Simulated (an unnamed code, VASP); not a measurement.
Two plane-wave programs on BN

```
B N
1.0
     0.00000    1.79005    1.79005
     1.79005    0.00000    1.79005
     1.79005    1.79005    0.00000
B N
1 1
Direct
  0.00000 0.00000 0.00000
  0.25000 0.25000 0.25000
```

Alike in both runs: functional LDA; k mesh 10 × 10 × 10; occupations gaussian, width 0.1 eV; no spin polarisation.

The unnamed code relaxed the structure, and its values are those at the end. VASP's run is a single point on that final structure, the one shown.

|  | VASP | unnamed code |
| --- | --- | --- |
| version | VASP 6.6.1 | unnamed code |
| potentials or method | VASP PAW LDA potentials, release 64 (B, N), cutoff 600 eV | scalar-relativistic, plane waves, PAW |
| valence electrons in the cell | 8 | 8 |

The unnamed code gave:

```
gap on the k mesh at the Fermi level (eV) : 4.39
least direct gap on the mesh (eV)         : 8.83
pressure (GPa)                            : -0.1
```

Task: Estimate VASP's values.

Result: gap on the k mesh at the Fermi level (eV): 4.38; least direct gap on the mesh (eV): 8.82; pressure (GPa): 0.9.

LDA's correlation is that of Perdew and Zunger in VASP and of Perdew and Wang (1992) in the unnamed code.

How long it took:

- unnamed code: 0.64 s of wall time on 4 threads of an Intel Xeon 6975P-C (Granite Rapids), started by `dft run input.yaml --threads 4 --pin off --max-ram 10240MiB --backend cpu --events-out ev --progress --plain --runs-dir out`.

Each run was timed once on a host shared with other jobs, which can slow it. The unnamed code's time covers its whole relaxation, of 4 steps. The unnamed code was a development build. These times show the scale of the cost.
